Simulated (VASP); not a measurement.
Input of a VASP 6.6.1 run:

INCAR

```
  ALGO = Normal
  DIPOL = 0.5 0.5 0.500
  EDIFF = 1E-6
  ENCUT = 400
  GGA = PE
  GGA_COMPAT = False
  IDIPOL = 3
  ISIF = 2
  ISMEAR = 0
  IVDW = 12
  LASPH = True
  LCHARG = False
  LDIPOL = True
  LREAL = False
  LWAVE = False
  NBANDS = 18
  NELM = 120
  NELMDL = -8
  PREC = Accurate
  SIGMA = 0.02
```

The input KPOINTS:

```
k-points
0
Gamma
  9 9 1
```

Contents of POSCAR:

```
HfSeS
1.0
    3.6480000000      0.0000000000      0.0000000000
   -1.8240000000      3.1592606730      0.0000000000
    0.0000000000      0.0000000000     32.0000000000
Hf S Se
1 1 1
Direct
    0.0000000000      0.0000000000      0.5024143740
    0.3333333333      0.6666666667      0.5495582479
    0.3333333333      0.6666666667      0.4480269979
```

Potentials or basis: VASP PAW PBE potentials, release 64 (Hf_pv, S, Se).

Command:

```console
$ cat potpaw_PBE.64/Hf_pv/POTCAR potpaw_PBE.64/S/POTCAR potpaw_PBE.64/Se/POTCAR > POTCAR
$ mpirun -np 1 vasp_std > vasp.out
```

Problem. Predict the band gap on the k mesh.

Solution. 1.01 eV (least direct gap 1.29 eV).

Problem. Estimate the dispersion energy per atom.

Solution. -0.238 eV.

Problem. Predict the largest force.

Solution. 0.307 eV/Å.

Forces on the atoms (eV/Å):
```
Hf   0.000  0.000  0.041
S    0.000  0.000 -0.307
Se   0.000  0.000  0.266
```

Caveat: spin-orbit coupling is left out, which moves the levels of the heavy elements.

Time and hardware: the PBE+D3(BJ) single point behind this (3 atoms in its input) took 2.5 min (wall time) on one MPI rank of Intel Xeon 8481C. The host was shared with other jobs, which can slow a run.
